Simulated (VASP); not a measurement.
A run of VASP 6.6.1 is set up as follows.

Contents of INCAR:

```
SYSTEM = As4Se
PREC     = Accurate       ! precision mode
ENCUT    = 500            ! plane-wave cutoff, eV
EDIFF    = 1E-6           ! SCF threshold, eV
ISMEAR   = 0              ! smearing method
SIGMA    = 0.2            ! smearing width, eV
LREAL    = .False.        ! projectors in reciprocal space
LASPH    = .True.         ! aspherical terms in the spheres
NELM     = 120            ! most SCF steps
ALGO     = Normal         ! electronic algorithm
ISIF     = 2              ! what is computed and relaxed
LWAVE    = .False.        ! write WAVECAR
LCHARG   = .True.         ! write CHGCAR
GGA      = PE             ! functional
LELF     = .True.         ! ELF
LVHAR    = .True.       
NBANDS   = 21             ! bands
GGA_COMPAT= .False.
```

The input KPOINTS:

```
regular mesh
0
Gamma
  4 4 4
  0 0 0
```

File POSCAR:

```
As4Se
1.0
    4.9998200631      0.0000000000      0.0000000000
    0.0000000000      4.9998200631      0.0000000000
    0.0000000000      0.0000000000      4.9998200631
As Se
4 1
Direct
    0.0000000000      0.5000000000      0.5000000000
    0.5000000000      0.5000000000      0.0000000000
    0.5000000000      0.0000000000      0.5000000000
    0.0000000000      0.0000000000      0.0000000000
    0.5000000000      0.5000000000      0.5000000000
```

Potentials or basis: VASP PAW PBE potentials, release 64 (As, Se).

Command:

```sh
$ cat potpaw_PBE.64/As/POTCAR potpaw_PBE.64/Se/POTCAR > POTCAR
$ mpirun -np 1 vasp_std > vasp.out
```

(1) What does it give for the band gap on the k mesh?

(2) What does it give for the pressure?

Answers

(1) zero (bands 13 and 14 overlap by 1.25 eV).

(2) 0.7 GPa.

The PBE single point behind this (5 atoms in its input) took 25 s (wall time) on one MPI rank of Intel Xeon 8481C. The host was shared with other jobs.
